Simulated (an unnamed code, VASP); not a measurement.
## Two plane-wave programs on TaN

```xyz
2
Lattice="0.0901 2.2527 2.2527 2.2527 0.0901 2.2527 2.2527 2.2527 0.0901" Properties=species:S:1:pos:R:3 pbc="T T T"
Ta    2.2977    2.2977    2.2977
N     0.0000    0.0000    0.0000
```

Alike in both runs: task single point; functional PBEsol; k mesh 20 × 20 × 20; occupations gaussian, width 0.15 eV; no spin polarisation.

```csv
,VASP,unnamed code
version,VASP 6.6.1,unnamed code
potentials or method,"VASP PAW PBE potentials, release 64 (Ta_sv_GW, N)","scalar-relativistic, plane waves, PAW"
plane-wave cutoff (eV),700,520
valence electrons in the cell,18,18
```

|  | VASP | unnamed code | unnamed code less VASP |
| --- | --- | --- | --- |
| gap on the k mesh at the Fermi level (eV) | none | none | - |
| pressure (GPa) | -8.5 | -8.7 | -0.17 |
| traceless stress, the component that is largest in VASP (GPa) | -2.34 | -2.37 | -0.024 |

VASP's potentials were made for PBE, not for PBEsol, and the unnamed code warns of the same on its side. A gap of «none» marks a metal or a gap that the smearing closes.

Neither program's run includes spin-orbit coupling.

How long it took:

- unnamed code: 7.3 s of wall time on 1 thread of an AMD EPYC 9R45 (Zen 5), started by `dft run input.yaml --threads 1 --pin off --max-ram 2048MiB --backend cpu --events-out ev --progress --plain --runs-dir out`.

Each time is that of a single run on a shared host, so it is rough. A run may also have computed things that aren't shown. The unnamed code was a development build.
